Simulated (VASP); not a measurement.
# Ca (Im-3m) in VASP: single point with PBEsol

Aim: the single point of Ca with PBEsol.

All numbers are computed with VASP 6.6.1; they aren't measurements. Logs are shortened: lines on timing, memory, paths and dates and some standing lists are left out, and cuts for length are marked.

### 1 The cell of the first run

Symmetry: Im-3m, No. 229, cubic system. The conventional cell has a = 4.330 Å, b = 4.330 Å, c = 4.330 Å, α = 90.00°, β = 90.00°, γ = 90.00°. Within 4.9 Å of Ca (site symmetry m-3m) lie 14 Ca at 3.75 to 4.33 Å.

This isn't the form of Ca at room conditions, which is fcc.

### 2 Single point, PBEsol

Contents of INCAR:

```
  PREC = Accurate
  ENCUT = 500
  EDIFF = 1E-6
  ISMEAR = 0
  SIGMA = 0.1
  LREAL = False
  LASPH = True
  NELM = 120
  ALGO = Normal
  ISIF = 2
  LWAVE = False
  LCHARG = False
  GGA = PS
  NBANDS = 11
  GGA_COMPAT = False
```

Contents of KPOINTS:

```
regular mesh
0
Gamma
  8 8 8
```

Contents of POSCAR:

```
Ca
1.0
   -2.1649694773      2.1649694773      2.1649694773
    2.1649694773     -2.1649694773      2.1649694773
    2.1649694773      2.1649694773     -2.1649694773
Ca
1
Direct
    0.0000000000      0.0000000000      0.0000000000
```

Potentials or basis: VASP PAW PBE potentials, release 64 (Ca_sv).

The run is started by

```console
> cat potpaw_PBE.64/Ca_sv/POTCAR > POTCAR
> mpirun -np 1 vasp_std > vasp.out
```

OUTCAR:

```text
PREC = Accurate
   ENCUT = 500
   EDIFF = 1E-6
   ISMEAR = 0
   LREAL = False
   LASPH = True
   NELM = 120
   ISIF = 2
   GGA = PS

 ion  position               nearest neighbor table
   1  0.000  0.000  0.000-

  LATTYP: Found a body centered cubic cell.
 ALAT       =     4.3299389546

  Lattice vectors:

 A1 = (  -2.1649694773,   2.1649694773,   2.1649694773)
 A2 = (   2.1649694773,  -2.1649694773,   2.1649694773)
 A3 = (   2.1649694773,   2.1649694773,  -2.1649694773)

Analysis of symmetry for initial positions (statically):
=====================================================================
 Subroutine PRICEL returns:
 Original cell was already a primitive cell.

 Routine SETGRP: Setting up the symmetry group for a
 body centered cubic supercell.

 Subroutine GETGRP returns: Found 48 space group operations
 (whereof 48 operations were pure point group operations)
 out of a pool of 48 trial point group operations.

The static configuration has the point symmetry O_h .

Analysis of symmetry for dynamics (positions and initial velocities):
=====================================================================
 Subroutine PRICEL returns:
 Original cell was already a primitive cell.

 Routine SETGRP: Setting up the symmetry group for a
 body centered cubic supercell.

 Subroutine GETGRP returns: Found 48 space group operations
 (whereof 48 operations were pure point group operations)
 out of a pool of 48 trial point group operations.

The dynamic configuration has the point symmetry O_h .

 Subroutine INISYM returns: Found 48 space group operations
 (whereof 48 operations are pure point group operations),
 and found     1 'primitive' translations

----------------------------------------------------------------------------------------

                                     Primitive cell

  volume of cell :      40.5897

  direct lattice vectors                    reciprocal lattice vectors
    -2.164969477  2.164969477  2.164969477     0.000000000  0.230950138  0.230950138
     2.164969477 -2.164969477  2.164969477     0.230950138  0.000000000  0.230950138
     2.164969477  2.164969477 -2.164969477     0.230950138  0.230950138  0.000000000

  length of vectors
     3.749837132  3.749837132  3.749837132     0.326612818  0.326612818  0.326612818

  position of ions in fractional coordinates (direct lattice)
     0.000000000  0.000000000  0.000000000

  ion indices of the primitive-cell ions
   primitive index   ion index
                 1           1

----------------------------------------------------------------------------------------

 KPOINTS: regular mesh

Automatic generation of k-mesh.
 Grid dimensions read from file:
 generate k-points for:    8    8    8

 Generating k-lattice:

  Cartesian coordinates                     Fractional coordinates (reciprocal lattice)
     0.000000000  0.028868767  0.028868767     0.125000000  0.000000000  0.000000000
     0.028868767  0.000000000  0.028868767     0.000000000  0.125000000  0.000000000
     0.028868767  0.028868767  0.000000000     0.000000000  0.000000000  0.125000000

  Length of vectors
     0.040826602  0.040826602  0.040826602

  Shift w.r.t. Gamma in fractional coordinates (k-lattice)
     0.000000000  0.000000000  0.000000000

 Subroutine IBZKPT returns following result:
 ===========================================

 Found     29 irreducible k-points:

 Following reciprocal coordinates:
            Coordinates               Weight
  0.000000  0.000000  0.000000      1.000000
  0.125000  0.000000  0.000000     12.000000
  0.250000  0.000000  0.000000     12.000000
  0.375000  0.000000  0.000000     12.000000
  0.500000  0.000000  0.000000      6.000000
  0.125000  0.125000  0.000000     24.000000
[... 16 lines left out ...]
 -0.250000  0.250000  0.250000      6.000000
 -0.375000  0.375000  0.250000     24.000000
 [... further k-points ...]
   k-points           NKPTS =     29   k-points in BZ     NKDIM =     29   number of bands    NBANDS=     11
   number of dos      NEDOS =    301   number of ions     NIONS =      1
   total plane-waves  NPLWV =  21952
   dimension x,y,z NGX =    28 NGY =   28 NGZ =   28
   dimension x,y,z NGXF=    56 NGYF=   56 NGZF=   56
   ions per type =               1
   NGX,Y,Z   is equivalent  to a cutoff of  12.41, 12.41, 12.41 a.u.
   NGXF,Y,Z  is equivalent  to a cutoff of  24.83, 24.83, 24.83 a.u.
 SYSTEM =  unknown system
   PREC   = accura    normal or accurate (medium, high low for compatibility)
   ISTART =      0    job   : 0-new  1-cont  2-samecut
   ICHARG =      2    charge: 1-file 2-atom 10-const
   ISPIN  =      1    spin polarized calculation?
   LNONCOLLINEAR =      F non collinear calculations
   LSORBIT =      F    spin-orbit coupling
   LASPH  =      T    aspherical Exc in radial PAW
   ENCUT  =  500.0 eV  36.75 Ry    6.06 a.u.   6.84  6.84  6.84*2*pi/ulx,y,z
   NELM   =    120;   NELMIN=  2; NELMDL= -5     # of ELM steps
   EDIFF  = 0.1E-05   stopping-criterion for ELM
   LREAL  =      F    real-space projection
   EDIFFG = 0.1E-04   stopping-criterion for IOM
   NSW    =      0    number of steps for IOM
   IBRION =     -1    ionic relax: 0-MD 1-quasi-New 2-CG
   NFREE  =      0    steps in history (QN), initial steepest desc. (CG)
   ISIF   =      2    stress and relaxation
   ISYM   =      2    0-nonsym 1-usesym 2-fastsym
   POTIM  = 0.5000    time-step for ionic-motion
   TEBEG  =    0.0;   TEEND  =   0.0 temperature during run
   PSTRESS=    0.0 pullay stress
   NELECT =      10.0000    total number of electrons
   NUPDOWN=      -1.0000    fix difference up-down
   EMIN   =  10.00;   EMAX   =-10.00  energy-range for DOS
   EFERMI =   0.00;   METHOD = LEGACY
   ISMEAR =     0;   SIGMA  =   0.10  broadening in eV -4-tet -1-fermi 0-gaus
   EFERMI_NEDOS =   21; number of points for ismear=-14 and -15
   IALGO  =     38    algorithm
   IMIX   =      4    mixing-type and parameters
     AMIX     =   0.40;   BMIX     =  1.00
     AMIX_MAG =   1.60;   BMIX_MAG =  1.00
  volume/ion in A,a.u.               =      40.59       273.91
  Fermi-wavevector in a.u.,A,eV,Ry     =   1.026289  1.939405 14.330599  1.053269
  Thomas-Fermi vector in A             =   2.160174
   LORBIT       =      0    0 simple, 1 ext, 2 COOP (PROOUT), +10 PAW based schemes
   GGA     = PS    functional components
   LHFCALC =     F    Hartree Fock is set to
   AEXX    =    0.0000 exact exchange contribution
   IVDW    =     0    specifies the selected vdW correction
   LEPSILON=     F    determine dielectric tensor
   LRPA    =     F    only Hartree local field effects (RPA)
 non-spin polarized calculation
 Gauss-broadening in eV      SIGMA  =   0.10
  energy-cutoff  :      500.00
  volume of cell :       40.59
 maximum number of plane-waves:      1055
   NGX = 13   NGY = 13   NGZ = 13

 number of electron      10.0000002 magnetization

 Free energy of the ion-electron system (eV)
  ---------------------------------------------------
  ext. energy  EPLUGINS =         0.00000000
  ---------------------------------------------------
  free energy    TOTEN  =        -2.12005305 eV

  energy without entropy =       -2.11169935  energy(sigma->0) =       -2.11587620

 E-fermi :   2.0799     XC(G=0):  -7.9320

 val. band max:        2.0711711954   @ k =   0.5000   0.5000   0.2500
 cond. band min:       2.0829734044   @ k =   0.5000   0.5000   0.3750
 fundamental gap:      0.0118022090
 Fermi energy:         2.0798992620

 k-point     1 :       0.0000    0.0000    0.0000
  band No.  band energies     occupation
      1     -39.6856      2.00000
      2     -20.6712      2.00000
      3     -20.6712      2.00000
      4     -20.6712      2.00000
      5      -2.0538      2.00000
      6       4.4368      0.00000
      7       4.4368      0.00000
      8       4.4368      0.00000
      9       5.5502      0.00000
     10       5.5502      0.00000
     11      12.5034      0.00000

 k-point     2 :       0.1250    0.0000    0.0000
  band No.  band energies     occupation
      1     -39.6829      2.00000
      2     -20.6958      2.00000
      3     -20.6793      2.00000
      4     -20.6712      2.00000
      5      -1.7633      2.00000
      6       4.2608      0.00000
      7       4.2957      0.00000
      8       4.6600      0.00000
      9       5.3776      0.00000
     10       5.5575      0.00000
     11      12.0977      0.00000

 k-point     3 :       0.2500    0.0000    0.0000
  band No.  band energies     occupation
      1     -39.6764      2.00000
      2     -20.7547      2.00000
      3     -20.6988      2.00000
      4     -20.6711      2.00000
      5      -0.9422      2.00000
      6       3.6685      0.00000
      7       3.8833      0.00000
      8       5.2872      0.00000
      9       5.3560      0.00000
     10       5.6182      0.00000
     11      10.2269      0.00000

 k-point     4 :       0.3750    0.0000    0.0000
  band No.  band energies     occupation
      1     -39.6700      2.00000
      2     -20.8125      2.00000
      3     -20.7182      2.00000
      4     -20.6712      2.00000
      5       0.2352      2.00000
      6       2.8072      0.00000
      7       3.5556      0.00000
      8       5.4639      0.00000
      9       5.7545      0.00000
     10       6.1405      0.00000
     11       8.3931      0.00000
[... 239 lines left out ...]
 k-point    22 :       0.2500    0.2500    0.2500
  band No.  band energies     occupation
      1     -39.6662      2.00000
      2     -20.7517      2.00000
      3     -20.7517      2.00000
      4     -20.7517      2.00000
      5       2.4385      0.00000
      6       2.4385      0.00000
      7       2.4385      0.00000
      8       5.8902      0.00000
      9       5.8902      0.00000
     10       5.9577      0.00000
     11       8.2262      0.00000

 k-point    23 :      -0.2500    0.2500    0.2500
  band No.  band energies     occupation
      1     -39.6684      2.00000
      2     -20.7570      2.00000
      3     -20.7285      2.00000
      4     -20.7285      2.00000
      5       0.0504      2.00000
      6       3.5271      0.00000
      7       4.2989      0.00000
      8       4.2989      0.00000
      9       5.3384      0.00000
     10       5.7584      0.00000
     11      10.3832      0.00000

 k-point    24 :      -0.3750    0.3750    0.2500
  band No.  band energies     occupation
      1     -39.6627      2.00000
      2     -20.7941      2.00000
      3     -20.7494      2.00000
      4     -20.7327      2.00000
      5       1.0628      2.00000
      6       2.8012      0.00000
      7       4.2871      0.00000
      8       4.4843      0.00000
      9       5.6365      0.00000
     10       5.9887      0.00000
     11       8.6454      0.00000

 [... further k-points ...]

------------------------ aborting loop because EDIFF is reached ----------------------------------------

  FORCE on cell =-STRESS in cart. coord.  units (eV):
  Direction    XX          YY          ZZ          XY          YZ          ZX
  --------------------------------------------------------------------------------------
  -------------------------------------------------------------------------------------
  Total       -0.0212609     -0.0212609     -0.0212609      0.0000000     -0.0000000     -0.0000000
  in kB       -0.8392234     -0.8392234     -0.8392234      0.0000000     -0.0000000     -0.0000000
  external PRESSURE =      -0.8392234 kB  Pullay stress =       0.0000000 kB

 VOLUME and BASIS-vectors are now :
 -----------------------------------------------------------------------------
  energy-cutoff  :      500.00
  volume of cell :       40.59
      direct lattice vectors                 reciprocal lattice vectors
    -2.164969477  2.164969477  2.164969477     0.000000000  0.230950138  0.230950138
     2.164969477 -2.164969477  2.164969477     0.230950138  0.000000000  0.230950138
     2.164969477  2.164969477 -2.164969477     0.230950138  0.230950138  0.000000000

 POSITION                                       TOTAL-FORCE (eV/Angst)
 -----------------------------------------------------------------------------------
      0.00000      0.00000      0.00000        -0.000000      0.000000     -0.000000
 -----------------------------------------------------------------------------------
    total drift:                               -0.000000     -0.000000     -0.000000

  FREE ENERGIE OF THE ION-ELECTRON SYSTEM (eV)
  ---------------------------------------------------
  free  energy   TOTEN  =        -2.1200530467 eV

  energy  without entropy=       -2.1116993468  energy(sigma->0) =       -2.11587620
```

It used 13 s of CPU time on 1 thread of Intel Xeon 8481C (shared host).

Results:

```
Free energy            : -2.1201 eV
Pressure               : -0.1 GPa
Band gap on the k mesh : zero (bands 5 and 6 overlap by 0.37 eV)
```

Levels at points of the mesh, in eV from the Fermi level:
```csv
k point,band 1,band 2,band 3,band 4,band 5,band 6,band 7,band 8,band 9,band 10
"(0.00, 0.00, 0.00)",-41.77,-22.75,-22.75,-22.75,-4.13,2.36,2.36,2.36,3.47,3.47
"(0.50, 0.00, 0.00)",-41.75,-22.92,-22.81,-22.75,-0.92,0.03,1.35,3.37,3.76,4.57
"(0.50, 0.50, 0.50)",-41.73,-22.87,-22.87,-22.87,0.02,0.02,4.08,4.08,4.08,4.32
```

Caveat: the PAW data sets were made with another functional, which shifts forces and pressure a little.
